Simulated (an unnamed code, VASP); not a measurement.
**BP in VASP and in the unnamed code**

```
B P
1.0
     0.00000    2.26900    2.26900
     2.26900    0.00000    2.26900
     2.26900    2.26900    0.00000
B P
1 1
Direct
  0.00000 0.00000 0.00000
  0.25000 0.25000 0.25000
```

Alike in both runs: task relaxation of cell and atoms; functional r2SCAN; k mesh 10 × 10 × 10; occupations gaussian, width 0.02 eV; no spin polarisation.

```csv
,VASP,unnamed code
version,VASP 6.6.1,unnamed code
potentials or method,"VASP PAW PBE potentials, release 64 (B, P)","scalar-relativistic, plane waves, PAW"
plane-wave cutoff (eV),550,500
valence electrons in the cell,8,8
```

```csv
,VASP,unnamed code,unnamed code less VASP
"gap on the k mesh at the Fermi level, each at its own relaxed structure (eV)",1.44,1.41,-0.027
relaxed volume (Å³/atom),11.63,11.67,+0.036
relaxed length of the cell vector where the two differ most in proportion (Å),3.205,3.208,+0.0033
```

VASP's potentials were made for PBE, not for r2SCAN.

Cost of the runs:

|  | VASP | unnamed code |
| --- | --- | --- |
| wall time | not given | 7.2 s |
| run on | 1 core | 1 thread |
| processor | Intel Xeon 8259CL | Intel Xeon at 2.3 GHz |
| launch command | `mpirun -np 1 vasp_std > vasp.out` | `dft run input.yaml --threads 1 --pin off --max-ram 3072MiB --backend cpu --events-out ev --progress --plain --runs-dir out` |

Each time is that of a single run on a host shared with other jobs, which can slow it. The unnamed code's time covers its whole relaxation, of 4 steps. The unnamed code was a development build. These times show the scale of the cost.
